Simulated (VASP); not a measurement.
# Cd5HgO6 (Cmmm) in VASP: a series of runs, part 2 of 2

VASP 6.6.1. Earlier steps stand in the parts before.

**3. Single point, PBE**

INCAR

```
SYSTEM = Cd5HgO6
PREC = Accurate
ENCUT = 520
EDIFF = 1E-6
ISMEAR = 0
SIGMA = 0.2
LREAL = .False.
LASPH = .True.
NELM = 100
ALGO = Normal
ISIF = 2
LWAVE = .False.
LCHARG = .False.
GGA = PE
NBANDS = 66
```

KPOINTS

```
regular mesh
0
Gamma
  4 6 6
  0 0 0
```

POSCAR

```
Cd5HgO6
1.0
    0.0000000000      0.0000000000      4.7756556000
   -4.7795496000      0.0000000000      0.0000000000
    2.3897748000     -7.2482704000      0.0000000000
Cd Hg O
5 1 6
Direct
    0.0000000000      0.8319690000      0.6639380000
    0.0000000000      0.1680310000      0.3360620000
    0.0000000000      0.5000000000      0.0000000000
    0.5000000000      0.3337440000      0.6674880000
    0.5000000000      0.6662560000      0.3325120000
    0.5000000000      0.0000000000      0.0000000000
    0.5000000000      0.1716930000      0.3433860000
    0.5000000000      0.5000000000      0.0000000000
    0.5000000000      0.8283070000      0.6566140000
    0.0000000000      0.6647310000      0.3294620000
    0.0000000000      0.0000000000      0.0000000000
    0.0000000000      0.3352690000      0.6705380000
```

Potentials or basis: VASP PAW PBE potentials, release 64 (Cd, Hg, O).

Launch:

```sh
$ cat potpaw_PBE.64/Cd/POTCAR potpaw_PBE.64/Hg/POTCAR potpaw_PBE.64/O/POTCAR > POTCAR
$ mpirun -np 1 vasp_std > vasp.out
```

OUTCAR:

```text
SYSTEM = Cd5HgO6
   PREC = Accurate
   ENCUT = 520
   EDIFF = 1E-6
   ISMEAR = 0
   LREAL = .False.
   LASPH = .True.
   NELM = 100
   ISIF = 2
   GGA = PE

 ion  position               nearest neighbor table
   1  0.000  0.832  0.664-   9 2.39   9 2.39  12 2.39  12 2.39  10 2.42  11 2.44   2 3.37   2 3.37
                             4 3.38   4 3.38   4 3.38   4 3.38   5 3.39   5 3.39   6 3.41   6 3.41
   2  0.000  0.168  0.336-   7 2.39   7 2.39  10 2.39  10 2.39  12 2.42  11 2.44   1 3.37   1 3.37
                             5 3.38   5 3.38   5 3.38   5 3.38   4 3.39   4 3.39   6 3.41   6 3.41
   3  0.000  0.500  0.000-   8 2.39   8 2.39  12 2.39  10 2.39  11 2.39  11 2.39   6 3.38   6 3.38
                             6 3.38   6 3.38   5 3.39   5 3.39   4 3.39   4 3.39   1 3.41   2 3.41
   4  0.500  0.334  0.667-   7 2.35  12 2.39  12 2.39   9 2.39   9 2.39   8 2.41   1 3.38   1 3.38
                             1 3.38   1 3.38   2 3.39   2 3.39   3 3.39   3 3.39   6 3.39   6 3.39
   5  0.500  0.666  0.333-   9 2.35  10 2.39  10 2.39   7 2.39   7 2.39   8 2.41   2 3.38   2 3.38
                             2 3.38   2 3.38   1 3.39   1 3.39   3 3.39   3 3.39   6 3.39   6 3.39
   6  0.500  0.000  0.000-  11 2.39  11 2.39   8 2.39   8 2.39   9 2.49   7 2.49   3 3.38   3 3.38
                             3 3.38   3 3.38   5 3.39   4 3.39   4 3.39   5 3.39   2 3.41   1 3.41
[... 1882 lines left out ...]
  --------------------------------------------------------------------------------------
  -------------------------------------------------------------------------------------
  Total        1.2684313      1.0603569      1.1614707     -0.0000000      0.0000000      0.0000000
  in kB       12.2835300     10.2685303     11.2477200     -0.0000000      0.0000000      0.0000000
  external PRESSURE =      11.2665934 kB  Pullay stress =       0.0000000 kB

 VOLUME and BASIS-vectors are now :
 -----------------------------------------------------------------------------
  energy-cutoff  :      520.00
  volume of cell :      165.45
      direct lattice vectors                 reciprocal lattice vectors
     0.000000000  0.000000000  4.775655600     0.000000000  0.000000000  0.209395334
    -4.779549600  0.000000000  0.000000000    -0.209224735 -0.068981974  0.000000000
     2.389774800 -7.248270400  0.000000000     0.000000000 -0.137963948  0.000000000

 POSITION                                       TOTAL-FORCE (eV/Angst)
 -----------------------------------------------------------------------------------
     -2.38977     -4.81240      0.00000         0.000000     -0.005431      0.000000
      0.00000     -2.43587      0.00000         0.000000      0.005431      0.000000
     -2.38977      0.00000      0.00000         0.000000     -0.000000      0.000000
     -0.00000     -4.83813      2.38783         0.000000     -0.020034      0.000000
     -2.38977     -2.41014      2.38783         0.000000      0.020034      0.000000
      0.00000      0.00000      2.38783         0.000000     -0.000000      0.000000
      0.00000     -2.48895      2.38783        -0.000000      0.008193      0.000000
     -2.38977      0.00000      2.38783         0.000000     -0.000000      0.000000
     -2.38977     -4.75932      2.38783         0.000000     -0.008193      0.000000
     -2.38977     -2.38803      0.00000        -0.000000     -0.005910      0.000000
      0.00000      0.00000      0.00000         0.000000     -0.000000      0.000000
      0.00000     -4.86024      0.00000         0.000000      0.005910      0.000000
 -----------------------------------------------------------------------------------
    total drift:                                0.000000     -0.000000      0.000000

  FREE ENERGIE OF THE ION-ELECTRON SYSTEM (eV)
  ---------------------------------------------------
  free  energy   TOTEN  =       -44.0059080031 eV

  energy  without entropy=      -43.9956537040  energy(sigma->0) =      -44.00078085
```

stdout:

```text
POSCAR found type information on POSCAR CdHgO
 POSCAR found :  3 types and      12 ions
 scaLAPACK will be used
 LDA part: xc-table for (Slater+PW92), standard interpolation
 POSCAR, INCAR and KPOINTS ok, starting setup
 FFT: planning ... GRIDC
 FFT: planning ... GRID_SOFT
 FFT: planning ... GRID
 WAVECAR not read
 entering main loop
```

Wall time 7.5 min (1 thread of Intel Xeon Platinum 8259CL at 2.50GHz (Skylake/Cascade Lake), shared host); peak memory 0.48 GiB.

What came out:

- Free energy: -44.0059 eV
- Pressure: 1.1 GPa
- Largest force: 0.020 eV/Å
- Band gap on the k mesh: zero (bands 54 and 55 overlap by 1.44 eV)

Forces on the atoms (eV/Å):
```
Cd   0.000 -0.005  0.000
Cd   0.000  0.005  0.000
Cd   0.000  0.000  0.000
Cd   0.000 -0.020  0.000
Cd   0.000  0.020  0.000
Hg   0.000  0.000  0.000
O    0.000  0.008  0.000
O    0.000  0.000  0.000
O    0.000 -0.008  0.000
O    0.000 -0.006  0.000
O    0.000  0.000  0.000
O    0.000  0.006  0.000
```

Levels at points of the mesh, in eV from the Fermi level:
| k point | band 51 | band 52 | band 53 | band 54 | band 55 | band 56 | band 57 | band 58 |
| --- | --- | --- | --- | --- | --- | --- | --- | --- |
| (0.00, 0.00, 0.00) | -2.13 | -1.67 | -1.66 | -1.65 | -1.30 | 2.13 | 3.43 | 3.45 |
| (0.50, 0.00, 0.00) | -1.09 | -1.02 | -0.94 | -0.67 | 2.56 | 2.84 | 4.66 | 5.21 |
| (0.00, 0.50, 0.00) | -1.43 | -1.41 | -0.67 | -0.36 | 2.67 | 3.00 | 4.10 | 4.38 |
| (0.50, 0.50, 0.00) | -0.48 | -0.46 | -0.30 | 0.14 | 3.86 | 3.88 | 3.93 | 4.33 |
| (0.00, 0.00, 0.50) | -1.89 | -1.89 | -1.70 | -1.68 | 0.95 | 1.48 | 2.51 | 3.12 |
| (0.50, 0.00, 0.50) | -0.89 | -0.81 | -0.80 | -0.45 | 2.90 | 3.46 | 3.59 | 3.64 |

Caveat: spin-orbit coupling is left out, which moves the levels of the heavy elements.
